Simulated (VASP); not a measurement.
Input of a VASP 6.6.1 run:

INCAR

```
PREC = Accurate
ENCUT = 520
EDIFF = 1E-6
ISMEAR = -1
SIGMA = 0.05
LREAL = False
LASPH = True
NELM = 100
ALGO = Normal
ISIF = 2
LWAVE = False
LCHARG = True
GGA = PS
LELF = True
LVHAR = True
NBANDS = 35
```

The input KPOINTS:

```
regular mesh
0
Gamma
  9 9 2
```

The input POSCAR:

```
Te2Mo
1.0
    3.5415000168      0.0000000000      0.0000000000
   -1.7707500084      3.0670289820      0.0000000000
    0.0000000000      0.0000000000     14.0661430943
Te Mo
4 2
Direct
    0.6666666667      0.3333333333      0.3790000000
    0.3333333333      0.6666666667      0.8790000000
    0.6666666667      0.3333333333      0.1210000000
    0.3333333333      0.6666666667      0.6210000000
    0.6666666667      0.3333333333      0.7500000000
    0.3333333333      0.6666666667      0.2500000000
```

Potentials or basis: VASP PAW PBE potentials, release 64 (Te, Mo_sv).

Launch:

```console
$ cat potpaw_PBE.64/Te/POTCAR potpaw_PBE.64/Mo_sv/POTCAR > POTCAR
$ mpirun -np 1 vasp_std > vasp.out
```

(1) Predict the largest force.

(2) Estimate the pressure.

(3) Estimate the band gap on the k mesh.

Answers

(1) 0.325 eV/Å.

(2) -2.9 GPa.

(3) 0.76 eV (least direct gap 1.01 eV).

Caveat: the PAW data sets were made with another functional, which shifts forces and pressure a little; spin-orbit coupling is left out, which moves the levels of the heavy elements; this functional lacks dispersion, which binds layers or chains, so the pressure and a relaxed spacing across them are unreliable.

Cost: the PBEsol single point behind this (6 atoms in its input) took 73 s on one MPI rank of Intel Xeon 6975P-C (Granite Rapids). The host was shared with other jobs.
